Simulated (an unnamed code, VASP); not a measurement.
Two plane-wave programs on Hf2B2O

```
Hf B O
1.0
     3.42357   -3.16507    0.42498
     3.42357    3.16507    0.42498
    -1.82100    0.00000    2.67841
Hf B O
2 2 1
Direct
  0.77036 0.22964 0.50000
  0.22961 0.77039 0.50000
  0.63238 0.63241 0.13374
  0.36759 0.36762 0.86626
  0.00005 0.99995 0.00000
```

Alike in both runs: functional PBE; k mesh 4 × 4 × 6; occupations gaussian, width 0.1 eV; no spin polarisation.

The unnamed code relaxed the structure, and its values are those at the end. VASP's run is a single point on that final structure, the one shown.

|  | VASP | unnamed code |
| --- | --- | --- |
| version | VASP 6.6.1 | unnamed code |
| potentials or method | VASP PAW PBE potentials, release 64 (Hf_pv, B, O) | scalar-relativistic, plane waves, PAW |
| plane-wave cutoff (eV) | 520 | 420 |
| valence electrons in the cell | 32 | 64 |

```csv
,VASP,unnamed code,unnamed code less VASP
gap on the k mesh at the Fermi level (eV),none,none,-
pressure (GPa),-1.2,-0.1,+1.17
rms of the force components (eV/Å),0.036,0.006,-0.0300
```

A gap of «none» marks a metal or a gap that the smearing closes. VASP's potentials hold 32 valence electrons a cell and the unnamed code's 64, so a difference there can come from the potentials and not from the codes.

The k mesh is coarse, so the values compare programs but aren't converged. Neither program's run includes spin-orbit coupling.

Run times:

- unnamed code: 6.7 min of wall time on 1 thread of an AMD EPYC (Zen 3), started by `dft run input.yaml --threads 1 --pin off --max-ram 2560MiB --backend cpu --events-out ev --progress --plain --runs-dir out`.

Each run was timed once on a host shared with other jobs, which can slow it. The unnamed code's time covers its whole relaxation, of 21 steps. The unnamed code was a development build.
